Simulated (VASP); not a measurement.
**SrO: single point with PBE**

Crystal: SrO.

```
CELL_PARAMETERS angstrom
0.00000 2.59734 2.59734
2.59734 0.00000 2.59734
2.59734 2.59734 0.00000
ATOMIC_POSITIONS crystal
Sr 0.50000 0.50000 0.50000
O 0.00000 0.00000 0.00000
```

- Program: VASP 6.6.1
- Task: single point
- Functional: PBE
- Potentials or basis: VASP PAW PBE potentials, release 64 (Sr_sv, O)
- Cutoff: 600 eV
- k mesh: 8 × 8 × 8
- Occupations: gaussian, width 0.01 eV
- Spin: no spin polarisation

```json
{
  "Pressure": "0.4 GPa",
  "Band gap on the k mesh": "3.28 eV (least direct gap 3.39 eV)"
}
```

Levels at points of the mesh, in eV from the valence-band top:
```tsv
k point	band 6	band 7	band 8	band 9	band 10	band 11
(0.00, 0.00, 0.00)	0.00	0.00	0.00	3.77	6.14	6.14
(0.50, 0.00, 0.00)	-2.11	-1.08	-1.08	6.42	8.21	8.67
(0.50, 0.50, 0.00)	-0.48	-0.11	-0.11	3.28	7.58	9.97
```

Wall time 37 s on 1 thread of Intel Xeon 8259CL, on a shared host, peak memory 0.18 GiB.

A k mesh can miss the band edges.
